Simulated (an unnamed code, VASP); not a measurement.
**Two plane-wave programs on Hf3Si2**

POSCAR

```
Hf3Si2
1.0
    6.9898519100      0.0000000000      0.0000000000
    0.0000000000      6.9898519100      0.0000000000
    0.0000000000      0.0000000000      3.6632840200
Hf Si
6 4
Direct
    0.6732293300      0.8267706700      0.5000000000
    0.8267706700      0.3267706700      0.5000000000
    0.3267706700      0.1732293300      0.5000000000
    0.1732293300      0.6732293300      0.5000000000
    0.5000000000      0.5000000000      0.0000000000
    0.0000000000      0.0000000000      0.0000000000
    0.6236027500      0.1236027500      0.0000000000
    0.8763972500      0.6236027500      0.0000000000
    0.1236027500      0.3763972500      0.0000000000
    0.3763972500      0.8763972500      0.0000000000
```

The input INCAR.step1:

```
PREC     = Accurate       # precision mode
ENCUT    = 520            # plane-wave cutoff, eV
ISMEAR   = 0              # smearing method
SIGMA    = 0.1            # smearing width, eV
LREAL    = F              # projectors in reciprocal space
LASPH    = T              # aspherical terms in the spheres
NELM     = 100            # most SCF steps
NBANDS   = 49             # bands
GGA      = PE             # functional
ALGO     = Normal         # electronic algorithm
EDIFF    = 1E-4           # SCF threshold, eV
LWAVE    = T              # write WAVECAR
LCHARG   = F              # write CHGCAR
```

File INCAR.step2:

```
PREC     = Accurate       # precision mode
ENCUT    = 520            # plane-wave cutoff, eV
EDIFF    = 1E-6           # SCF threshold, eV
ISMEAR   = 0              # smearing method
SIGMA    = 0.1            # smearing width, eV
LREAL    = F              # projectors in reciprocal space
LASPH    = T              # aspherical terms in the spheres
NELM     = 100            # most SCF steps
ALGO     = Normal         # electronic algorithm
ISIF     = 2              # what is computed and relaxed
LWAVE    = F              # write WAVECAR
LCHARG   = F              # write CHGCAR
METAGGA  = R2SCAN         # meta-GGA
LMIXTAU  = T            
NBANDS   = 49             # bands
ISTART   = 1
```

File KPOINTS:

```
regular mesh
0
Gamma
  4 4 6
```

Input for the unnamed code:

```yaml
crystal:
  lattice:
    - [6.98985191, 0.0, 0.0]
    - [0.0, 6.98985191, 0.0]
    - [0.0, 0.0, 3.66328402]
  atoms:
    - { symbol: Hf, position: [0.67322933, 0.82677067, 0.5] }
    - { symbol: Hf, position: [0.82677067, 0.32677067, 0.5] }
    - { symbol: Hf, position: [0.32677067, 0.17322933, 0.5] }
    - { symbol: Hf, position: [0.17322933, 0.67322933, 0.5] }
    - { symbol: Hf, position: [0.5, 0.5, 0.0] }
    - { symbol: Hf, position: [0.0, 0.0, 0.0] }
    - { symbol: Si, position: [0.62360275, 0.12360275, 0.0] }
    - { symbol: Si, position: [0.87639725, 0.62360275, 0.0] }
    - { symbol: Si, position: [0.12360275, 0.37639725, 0.0] }
    - { symbol: Si, position: [0.37639725, 0.87639725, 0.0] }
basis:
  ecutwfc: 500
kpoints:
  mp_grid: { grid: [4, 4, 6] }
hamiltonian:
  xc: r2scan
scf:
  occupations: { method: gaussian, width: 0.1 }
output:
  forces: true
  stress: true
  eigenvalues: true
```

Alike in both runs: task single point; functional r2SCAN; k mesh 4 × 4 × 6; occupations gaussian, width 0.1 eV; no spin polarisation.

|  | VASP | unnamed code |
| --- | --- | --- |
| version | VASP 6.6.1 | unnamed code |
| potentials or method | VASP PAW PBE potentials, release 64 (Hf_pv, Si) | scalar-relativistic, plane waves, PAW |
| plane-wave cutoff (eV) | 520 | 500 |
| valence electrons in the cell | 76 | 172 |

VASP gave:

* gap on the k mesh at the Fermi level (eV): none
* pressure (GPa): 0.0
* traceless stress, the component that is largest in VASP (GPa): 0.26
* rms of the force components (eV/Å): 0.004

**Question.** Estimate the unnamed code's values.

**Answer.** gap on the k mesh at the Fermi level (eV): none; pressure (GPa): 0.4; traceless stress, the component that is largest in VASP (GPa): 0.12; rms of the force components (eV/Å): 0.003.

VASP's potentials were made for PBE, not for r2SCAN. Atom by atom the forces differ by 0.002 eV/Å (rms over components). A gap of «none» marks a metal or a gap that the smearing closes. With one functional, cell and mesh, what is left measures potentials, basis and numerics. VASP's potentials hold 76 valence electrons a cell and the unnamed code's 172, so a difference there can come from the potentials and not from the codes.

Spin-orbit coupling is off throughout.

Cost of the runs:

- unnamed code: 15 s of wall time on 2 threads of an Intel Xeon 6975P-C (Granite Rapids), started by `dft run input.yaml --threads 2 --pin off --max-ram 5120MiB --backend cpu --events-out ev --progress --plain --runs-dir out`.

Each time is that of a single run on a shared host, so it is rough. A time includes anything else that the run computed. The unnamed code was a development build. These times show the scale of the cost.
